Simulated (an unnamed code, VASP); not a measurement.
## TeWO: VASP beside the unnamed code

```xyz
3
Lattice="3.1730 0.0000 0.0000 -1.5865 2.7479 0.0000 0.0000 0.0000 30.6455" Properties=species:S:1:pos:R:3 pbc="T T T"
W     0.0000    1.8319    9.2975
O     1.5865    0.9160   10.3615
Te    1.5865    0.9160    7.3410
```

Alike in both runs: task single point; functional PBE; k mesh 12 × 12 × 1; occupations fermi-dirac, width 0.02 eV; no spin polarisation.

|  | VASP | unnamed code |
| --- | --- | --- |
| version | VASP 6.6.1 | unnamed code |
| potentials or method | VASP PAW PBE potentials, release 64 (W_sv, O, Te) | plane waves, PAW |
| plane-wave cutoff (eV) | 520 | 420 |
| valence electrons in the cell | 26 | 36 |

|  | VASP | unnamed code | unnamed code less VASP |
| --- | --- | --- | --- |
| rms of the force components (eV/Å) | 0.181 | 0.161 | -0.0199 |

Atom by atom the forces differ by 0.042 eV/Å (rms over components). VASP's potentials hold 26 valence electrons a cell and the unnamed code's 36, so a difference there can come from the potentials and not from the codes.

Spin-orbit coupling is off throughout.

How long it took:

- unnamed code: 6.3 s of wall time on 4 threads of an Arm Neoverse V2, started by `dft run input.yaml --threads 4 --pin off --max-ram 5529MiB --backend cpu --events-out ev --progress --plain --runs-dir out`.

Each run was timed once on a shared host, so it is rough. A time includes anything else that the run computed. The unnamed code was a development build. These times show the scale of the cost.
